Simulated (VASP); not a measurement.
Write the native input for VASP 6.6.1 that does the following.

- Task: single point
- Functional: PBEsol
- Potentials or basis: VASP PAW PBE potentials, release 64 (Eu)
- Cutoff: 600 eV
- k mesh: 18 × 18 × 18
- Occupations: gaussian, width 0.1 eV
- Spin: no spin polarisation
- Dipole correction: no
- Further INCAR settings: ALGO = Normal; EDIFF = 1e-06; NBANDS = 14

The structure of Eu lies in POSCAR:

```
Eu
1.0
   -1.5842041198      1.5842041198      1.5842041198
    1.5842041198     -1.5842041198      1.5842041198
    1.5842041198      1.5842041198     -1.5842041198
Eu
1
Direct
    0.0000000000      0.0000000000      0.0000000000
```

The input as run:

INCAR

```
PREC = Accurate ; ENCUT = 600
EDIFF = 1E-6 ; ISMEAR = 0
SIGMA = 0.1 ; LREAL = False
LASPH = True ; NELM = 200
ALGO = Normal ; ISIF = 2
LWAVE = False ; LCHARG = False
GGA = PS ; NBANDS = 14
GGA_COMPAT = False ; LMAXMIX = 6
```

KPOINTS

```
regular mesh
0
Gamma
  18 18 18
```

Potentials or basis: VASP PAW PBE potentials, release 64 (Eu).

Command:

```sh
$ cat potpaw_PBE.64/Eu/POTCAR > POTCAR
$ mpirun -np 1 vasp_std > vasp.out
```

It gave:

```
Pressure               : 8.8 GPa
Band gap on the k mesh : zero (an odd number of electrons rules out a gap without spin polarisation)
```

Caveat: the cell stands under pressure; the PAW data sets were made with another functional, which shifts forces and pressure a little; spin-orbit coupling is left out, which moves the levels of the heavy elements; semilocal functionals describe open f shells poorly, which spoils levels, moments and volumes.

Wall time 68 s on 1 thread of Intel Xeon 8481C, with other jobs on the host, peak memory 0.21 GiB.
